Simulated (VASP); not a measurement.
# Mg9O8 (a cell with a defect) in VASP: single point with PBEsol

Aim: the single point of Mg9O8 (a cell with a defect) with PBEsol.

Program: VASP 6.6.1. These are calculated values, not measurements. Logs are shortened: lines on timing, memory, paths and dates and some standing lists are left out, and cuts for length are marked.

### Step 1. The cell of the first run

The cell holds a defect, 17 atoms: a = 5.871 Å, b = 5.871 Å, c = 5.871 Å, α = 60.00°, β = 60.00°, γ = 60.00°.

### Step 2. Single point, PBEsol

File INCAR:

```
SYSTEM = Mg9O8
  PREC = Accurate
  ENCUT = 620
  EDIFF = 1E-6
  ISMEAR = -1
  SIGMA = 0.02
  LREAL = Auto
  LASPH = .True.
  NELM = 120
  ALGO = Normal
  ISIF = 2
  LWAVE = .False.
  LCHARG = .False.
  GGA = PS
  NBANDS = 83
  GGA_COMPAT = .False.
```

File KPOINTS:

```
Automatic mesh
0
Gamma
  3 3 3
  0 0 0
```

File POSCAR:

```
Mg9O8
1.0
    0.0000000000      4.1515000000      4.1515000000
    4.1515000000      0.0000000000      4.1515000000
    4.1515000000      4.1515000000      0.0000000000
Mg O
9 8
Direct
    0.0467553808     -0.1396963318      0.0466262415
   -0.0078627556      0.0150753689      0.4965295678
    0.0055009349      0.5168736576      0.0053711932
    0.0055087990      0.5168555632      0.4725557870
    0.4966471802      0.0150709206     -0.0079881703
    0.4966676499      0.0150677097      0.4965635382
    0.4726836970      0.5168468572      0.0053847313
    0.4924764650      0.5231738038      0.4923383968
   -0.0930227001      0.2796694670      0.9068414143
    0.2461002409      0.2622534239      0.2459732385
    0.2652441634      0.2907541030      0.7221434657
    0.2602538537      0.7457910626      0.2601306109
    0.2602416551      0.7458188356      0.7341197600
    0.7222774103      0.2907198584      0.2651252760
    0.7223123856      0.2906731010      0.7221944139
    0.7342446153      0.7458268286      0.2601120073
    0.7560265545      0.7324560006      0.7559065579
```

Potentials or basis: VASP PAW PBE potentials, release 64 (Mg_sv, O).

Command:

```
> cat potpaw_PBE.64/Mg_sv/POTCAR potpaw_PBE.64/O/POTCAR > POTCAR
> mpirun -np 1 vasp_std > vasp.out
```

OUTCAR:

```text
SYSTEM = Mg9O8
   PREC = Accurate
   ENCUT = 620
   EDIFF = 1E-6
   ISMEAR = -1
   LREAL = Auto
   LASPH = .True.
   NELM = 120
   ISIF = 2
   GGA = PS

 ion  position               nearest neighbor table
   1  0.047  0.860  0.047-  16 1.87  13 1.87  12 1.87   9 2.01   3 2.28   4 2.28   7 2.28
   2  0.992  0.015  0.497-  10 2.08  15 2.09  14 2.09  12 2.10  13 2.10
   3  0.006  0.517  0.005-  10 2.00  13 2.02  16 2.02  17 2.08  11 2.12  14 2.12   9 2.13   1 2.28

   4  0.006  0.517  0.473-  10 2.00  12 2.02  16 2.02  17 2.08  11 2.12  15 2.12   9 2.13   1 2.28

   5  0.497  0.015  0.992-  10 2.08  15 2.09  11 2.09  12 2.10  16 2.10
   6  0.497  0.015  0.497-  10 2.08  14 2.09  11 2.09  13 2.10  16 2.10
   7  0.473  0.517  0.005-  10 2.00  12 2.02  13 2.02  17 2.08  14 2.12  15 2.12   9 2.13   1 2.28

   8  0.492  0.523  0.492-  11 1.91  14 1.91  15 1.91  16 1.93  13 1.93  12 1.93
   9  0.907  0.280  0.907-  11 1.84  14 1.84  15 1.84   1 2.01   3 2.13   4 2.13   7 2.13
  10  0.246  0.262  0.246-   7 2.00   4 2.00   3 2.00   2 2.08   5 2.08   6 2.08
  11  0.265  0.291  0.722-   9 1.84   8 1.91   6 2.09   5 2.09   4 2.12   3 2.12
  12  0.260  0.746  0.260-   1 1.87   8 1.93   4 2.02   7 2.02   5 2.10   2 2.10
  13  0.260  0.746  0.734-   1 1.87   8 1.93   3 2.02   7 2.02   6 2.10   2 2.10
  14  0.722  0.291  0.265-   9 1.84   8 1.91   6 2.09   2 2.09   7 2.12   3 2.12
  15  0.722  0.291  0.722-   9 1.84   8 1.91   2 2.09   5 2.09   7 2.12   4 2.12
  16  0.734  0.746  0.260-   1 1.87   8 1.93   3 2.02   4 2.02   6 2.10   5 2.10
  17  0.756  0.732  0.756-   3 2.08   7 2.08   4 2.08

  LATTYP: Found a face centered cubic cell.
 ALAT       =     8.3030000000

  Lattice vectors:

 A1 = (   0.0000000000,   4.1515000000,   4.1515000000)
 A2 = (   4.1515000000,   0.0000000000,   4.1515000000)
 A3 = (   4.1515000000,   4.1515000000,   0.0000000000)

Analysis of symmetry for initial positions (statically):
=====================================================================
 Subroutine PRICEL returns:
 Original cell was already a primitive cell.

 Routine SETGRP: Setting up the symmetry group for a
 face centered cubic supercell.

 Subroutine GETGRP returns: Found  1 space group operations
 (whereof  1 operations were pure point group operations)
 out of a pool of 48 trial point group operations.

The static configuration has the point symmetry C_1 .

Analysis of symmetry for dynamics (positions and initial velocities):
=====================================================================
 Subroutine PRICEL returns:
 Original cell was already a primitive cell.

 Routine SETGRP: Setting up the symmetry group for a
 face centered cubic supercell.

 Subroutine GETGRP returns: Found  1 space group operations
 (whereof  1 operations were pure point group operations)
 out of a pool of 48 trial point group operations.

The dynamic configuration has the point symmetry C_1 .

 Subroutine INISYM returns: Found  1 space group operations
 (whereof  1 operations are pure point group operations),
 and found     1 'primitive' translations

----------------------------------------------------------------------------------------

                                     Primitive cell

  volume of cell :     143.1018

  direct lattice vectors                    reciprocal lattice vectors
     0.000000000  4.151500000  4.151500000    -0.120438396  0.120438396  0.120438396
     4.151500000  0.000000000  4.151500000     0.120438396 -0.120438396  0.120438396
     4.151500000  4.151500000  0.000000000     0.120438396  0.120438396 -0.120438396

  length of vectors
     5.871107604  5.871107604  5.871107604     0.208605421  0.208605421  0.208605421

  position of ions in fractional coordinates (direct lattice)
     0.046755381  0.860303668  0.046626242
     0.992137244  0.015075369  0.496529568
     0.005500935  0.516873658  0.005371193
     0.005508799  0.516855563  0.472555787
     0.496647180  0.015070921  0.992011830
     0.496667650  0.015067710  0.496563538
[... 9 lines left out ...]
     0.734244615  0.745826829  0.260112007
     0.756026554  0.732456001  0.755906558

  ion indices of the primitive-cell ions
   primitive index   ion index
                 1           1
                 2           2
                 3           3
                 4           4
                 5           5
                 6           6
[... 9 lines left out ...]
                16          16
                17          17

----------------------------------------------------------------------------------------

 KPOINTS: Automatic mesh

Automatic generation of k-mesh.
 Grid dimensions read from file:
 generate k-points for:    3    3    3

 Generating k-lattice:

  Cartesian coordinates                     Fractional coordinates (reciprocal lattice)
    -0.040146132  0.040146132  0.040146132     0.333333333  0.000000000  0.000000000
     0.040146132 -0.040146132  0.040146132     0.000000000  0.333333333  0.000000000
     0.040146132  0.040146132 -0.040146132     0.000000000  0.000000000  0.333333333

  Length of vectors
     0.069535140  0.069535140  0.069535140

  Shift w.r.t. Gamma in fractional coordinates (k-lattice)
     0.000000000  0.000000000  0.000000000

 Subroutine IBZKPT returns following result:
 ===========================================

 Found     14 irreducible k-points:

 Following reciprocal coordinates:
            Coordinates               Weight
  0.000000  0.000000  0.000000      1.000000
  0.333333  0.000000  0.000000      2.000000
  0.000000  0.333333  0.000000      2.000000
  0.000000  0.000000  0.333333      2.000000
  0.333333  0.333333  0.333333      2.000000
  0.333333  0.333333  0.000000      2.000000
  0.000000  0.333333  0.333333      2.000000
  0.333333  0.000000  0.333333      2.000000
 -0.333333  0.333333  0.000000      2.000000
  0.000000 -0.333333  0.333333      2.000000
  0.333333  0.000000 -0.333333      2.000000
  0.333333  0.333333 -0.333333      2.000000
 -0.333333  0.333333 -0.333333      2.000000
  0.333333 -0.333333 -0.333333      2.000000
   k-points           NKPTS =     14   k-points in BZ     NKDIM =     14   number of bands    NBANDS=     83
   number of dos      NEDOS =    301   number of ions     NIONS =     17
   total plane-waves  NPLWV = 110592
   dimension x,y,z NGX =    48 NGY =   48 NGZ =   48
   dimension x,y,z NGXF=    96 NGYF=   96 NGZF=   96
   ions per type =               9   8
   NGX,Y,Z   is equivalent  to a cutoff of  13.59, 13.59, 13.59 a.u.
   NGXF,Y,Z  is equivalent  to a cutoff of  27.18, 27.18, 27.18 a.u.
 SYSTEM =  Mg9O8
   PREC   = accura    normal or accurate (medium, high low for compatibility)
   ISTART =      0    job   : 0-new  1-cont  2-samecut
   ICHARG =      2    charge: 1-file 2-atom 10-const
   ISPIN  =      1    spin polarized calculation?
   LNONCOLLINEAR =      F non collinear calculations
   LSORBIT =      F    spin-orbit coupling
   LASPH  =      T    aspherical Exc in radial PAW
   ENCUT  =  620.0 eV  45.57 Ry    6.75 a.u.  11.92 11.92 11.92*2*pi/ulx,y,z
   NELM   =    120;   NELMIN=  2; NELMDL= -5     # of ELM steps
   EDIFF  = 0.1E-05   stopping-criterion for ELM
   LREAL  =      T    real-space projection
   EDIFFG = 0.1E-04   stopping-criterion for IOM
   NSW    =      0    number of steps for IOM
   IBRION =     -1    ionic relax: 0-MD 1-quasi-New 2-CG
   NFREE  =      0    steps in history (QN), initial steepest desc. (CG)
   ISIF   =      2    stress and relaxation
   ISYM   =      2    0-nonsym 1-usesym 2-fastsym
   POTIM  = 0.5000    time-step for ionic-motion
   TEBEG  =    0.0;   TEEND  =   0.0 temperature during run
   PSTRESS=    0.0 pullay stress
   NELECT =     138.0000    total number of electrons
   NUPDOWN=      -1.0000    fix difference up-down
   EMIN   =  10.00;   EMAX   =-10.00  energy-range for DOS
   EFERMI =   0.00;   METHOD = LEGACY
   ISMEAR =    -1;   SIGMA  =   0.02  broadening in eV -4-tet -1-fermi 0-gaus
   EFERMI_NEDOS =   21; number of points for ismear=-14 and -15
   IALGO  =     38    algorithm
   IMIX   =      4    mixing-type and parameters
     AMIX     =   0.40;   BMIX     =  1.00
     AMIX_MAG =   1.60;   BMIX_MAG =  1.00
  volume/ion in A,a.u.               =       8.42        56.81
  Fermi-wavevector in a.u.,A,eV,Ry     =   1.617408  3.056457 35.592942  2.616007
  Thomas-Fermi vector in A             =   2.711837
   LORBIT       =      0    0 simple, 1 ext, 2 COOP (PROOUT), +10 PAW based schemes
   GGA     = PS    functional components
   LHFCALC =     F    Hartree Fock is set to
   AEXX    =    0.0000 exact exchange contribution
   IVDW    =     0    specifies the selected vdW correction
   LEPSILON=     F    determine dielectric tensor
   LRPA    =     F    only Hartree local field effects (RPA)
 non-spin polarized calculation
  energy-cutoff  :      620.00
  volume of cell :      143.10
 maximum number of plane-waves:      5032
   NGX = 23   NGY = 23   NGZ = 23

 number of electron     138.0000022 magnetization

 Free energy of the ion-electron system (eV)
  ---------------------------------------------------
  ext. energy  EPLUGINS =         0.00000000
  ---------------------------------------------------
  free energy    TOTEN  =       -85.79597588 eV

  energy without entropy =      -85.79596177  energy(sigma->0) =      -85.79596883

 E-fermi :  10.2391     XC(G=0): -12.2105

 val. band max:       10.0505538812   @ k =  -0.3333   0.3333   0.0000
 cond. band min:      10.3939676005   @ k =   0.0000   0.0000   0.0000
 fundamental gap:      0.3434137193
 Fermi energy:        10.2390622413

 k-point     1 :       0.0000    0.0000    0.0000
  band No.  band energies     occupation
      1     -68.6830      2.00000
      2     -68.6614      2.00000
      3     -68.6612      2.00000
      4     -68.3204      2.00000
      5     -68.0613      2.00000
      6     -68.0558      2.00000
[... 73 lines left out ...]
     80      16.1345      0.00000
     81      16.3588      0.00000

 k-point     2 :       0.3333    0.0000    0.0000
  band No.  band energies     occupation
      1     -68.6788      2.00000
      2     -68.6652      2.00000
      3     -68.6613      2.00000
      4     -68.3207      2.00000
      5     -68.0601      2.00000
      6     -68.0569      2.00000
[... 73 lines left out ...]
     80      15.4885      0.00000
     81      15.8302      0.00000
[... 922 lines left out ...]
     80      14.9468      0.00000
     81      15.3686      0.00000

 k-point    14 :       0.3333   -0.3333   -0.3333
  band No.  band energies     occupation
      1     -68.6744      2.00000
      2     -68.6694      2.00000
      3     -68.6612      2.00000
      4     -68.3213      2.00000
      5     -68.0588      2.00000
      6     -68.0582      2.00000
[... 73 lines left out ...]
     80      15.1671      0.00000
     81      15.4624      0.00000
 [bands above 81 left out]

------------------------ aborting loop because EDIFF is reached ----------------------------------------

  FORCE on cell =-STRESS in cart. coord.  units (eV):
  Direction    XX          YY          ZZ          XY          YZ          ZX
  --------------------------------------------------------------------------------------
  -------------------------------------------------------------------------------------
  Total       44.8910252     44.8854987     44.8939845     -4.3929193     -4.3935652      4.3955749
  in kB      502.6028929    502.5410177    502.6360246    -49.1834154    -49.1906468     49.2131480
  external PRESSURE =     502.5933117 kB  Pullay stress =       0.0000000 kB

 VOLUME and BASIS-vectors are now :
 -----------------------------------------------------------------------------
  energy-cutoff  :      620.00
  volume of cell :      143.10
      direct lattice vectors                 reciprocal lattice vectors
     0.000000000  4.151500000  4.151500000    -0.120438396  0.120438396  0.120438396
     4.151500000  0.000000000  4.151500000     0.120438396 -0.120438396  0.120438396
     4.151500000  4.151500000  0.000000000     0.120438396  0.120438396 -0.120438396

 POSITION                                       TOTAL-FORCE (eV/Angst)
 -----------------------------------------------------------------------------------
      3.76512      0.38767      3.76566        -0.005225      0.006335     -0.004728
      2.12393      6.18020      4.18144         0.000454     -0.000483     -0.007691
      2.16810      0.04514      2.16864        -0.009142     -0.007542     -0.009319
      4.10754      1.98469      2.16860         0.007797      0.009512     -0.009610
      4.18090      6.18017      2.12440        -0.007395     -0.000694      0.000746
      2.12404      4.12340      2.12447         0.000979      0.006791      0.001091
[... 9 lines left out ...]
      4.17616      4.12807      6.14452         0.010310     -0.010002     -0.018235
      6.17894      6.27679      6.17944         0.008459     -0.009028      0.008095
 -----------------------------------------------------------------------------------
    total drift:                                0.001428     -0.001860      0.001514

  FREE ENERGIE OF THE ION-ELECTRON SYSTEM (eV)
  ---------------------------------------------------
  free  energy   TOTEN  =       -85.7959758827 eV

  energy  without entropy=      -85.7959617734  energy(sigma->0) =      -85.79596883
```

Run time: 6.6 min. Hardware: 1 thread of Intel Xeon Platinum 8259CL at 2.50GHz (Skylake/Cascade Lake), shared host; peak memory 0.37 GiB.

What came out:

```yaml
Free_energy: -85.7960 eV
Pressure: 50.3 GPa
Largest_force: 0.027 eV/Å
Band_gap_on_the_k_mesh: 0.34 eV
```

Forces on the atoms (eV/Å):
```
Mg  -0.005  0.006 -0.005
Mg   0.000  0.000 -0.008
Mg  -0.009 -0.008 -0.009
Mg   0.008  0.010 -0.010
Mg  -0.007 -0.001  0.001
Mg   0.001  0.007  0.001
Mg  -0.009  0.010  0.008
Mg   0.002 -0.002  0.002
Mg   0.013 -0.013  0.013
O   -0.003  0.003 -0.003
O   -0.011  0.011  0.020
O    0.011  0.019  0.011
O   -0.019 -0.010  0.011
O    0.021  0.011 -0.011
O   -0.010 -0.022 -0.011
O    0.010 -0.010 -0.018
O    0.008 -0.009  0.008
```

Levels at points of the mesh, in eV from the valence-band top:
| k point | band 65 | band 66 | band 67 | band 68 | band 69 | band 70 | band 71 | band 72 | band 73 | band 74 |
| --- | --- | --- | --- | --- | --- | --- | --- | --- | --- | --- |
| (0.00, 0.00, 0.00) | -6.87 | -6.61 | -6.61 | -6.38 | -2.04 | 0.34 | 0.88 | 0.88 | 0.94 | 1.71 |

Caveat: the k points lie up to 0.44 Å⁻¹ apart; the PAW data sets were made with another functional, which shifts forces and pressure a little.
